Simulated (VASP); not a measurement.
Input of a VASP 6.6.1 run:

Contents of INCAR:

```
SYSTEM = CdBRh3
PREC = Accurate
ENCUT = 500
EDIFF = 1E-7
ISMEAR = -1
SIGMA = 0.1
LREAL = .FALSE.
LASPH = .TRUE.
NELM = 120
ALGO = Normal
ISIF = 3
LWAVE = .FALSE.
LCHARG = .FALSE.
GGA = PE
IBRION = 2
NSW = 60
EDIFFG = -0.03
GGA_COMPAT = .FALSE.
NELMIN = 4
```

The input KPOINTS:

```
regular mesh
0
G
  5 5 5
  0 0 0
```

The input POSCAR:

```
CdBRh3
1.0
    4.1391288254      0.0000000000      0.0000000000
    0.0000000000      4.1391288254      0.0000000000
    0.0000000000      0.0000000000      4.1391288254
Cd B Rh
1 1 3
Direct
    0.0000000000      0.0000000000      0.0000000000
    0.5000000000      0.5000000000      0.5000000000
    0.5000000000      0.5000000000      0.0000000000
    0.0000000000      0.5000000000      0.5000000000
    0.5000000000      0.0000000000      0.5000000000
```

Potentials or basis: VASP PAW PBE potentials, release 64 (Cd, B, Rh_pv).

Launch:

```console
$ cat potpaw_PBE.64/Cd/POTCAR potpaw_PBE.64/B/POTCAR potpaw_PBE.64/Rh_pv/POTCAR > POTCAR
$ mpirun -np 1 vasp_std > vasp.out
```

Task: Predict the band gap on the k mesh.

Result: Zero (bands 30 and 31 overlap by 0.53 eV).

Task: Estimate the relaxed volume.

Result: 14.22 Å³/atom.

Task: What does it give for the space group after relaxing (to 0.1 Å)?

Result: Pm-3m (No. 221).

Task: Predict the relaxed cell.

Result: a = 4.143 Å, b = 4.143 Å, c = 4.143 Å, α = 90.00°, β = 90.00°, γ = 90.00°.

Final structure:
```
Cd B Rh
1.0
     4.14290    0.00000    0.00000
     0.00000    4.14290    0.00000
     0.00000    0.00000    4.14290
Cd B Rh
1 1 3
Direct
  0.00000 0.00000 0.00000
  0.50000 0.50000 0.50000
  0.50000 0.50000 0.00000
  0.00000 0.50000 0.50000
  0.50000 0.00000 0.50000
```

The PBE cell relaxation behind this (5 atoms in its input) took 47 s (wall time) on one MPI rank of Intel Xeon 8481C. The host was shared with other jobs.
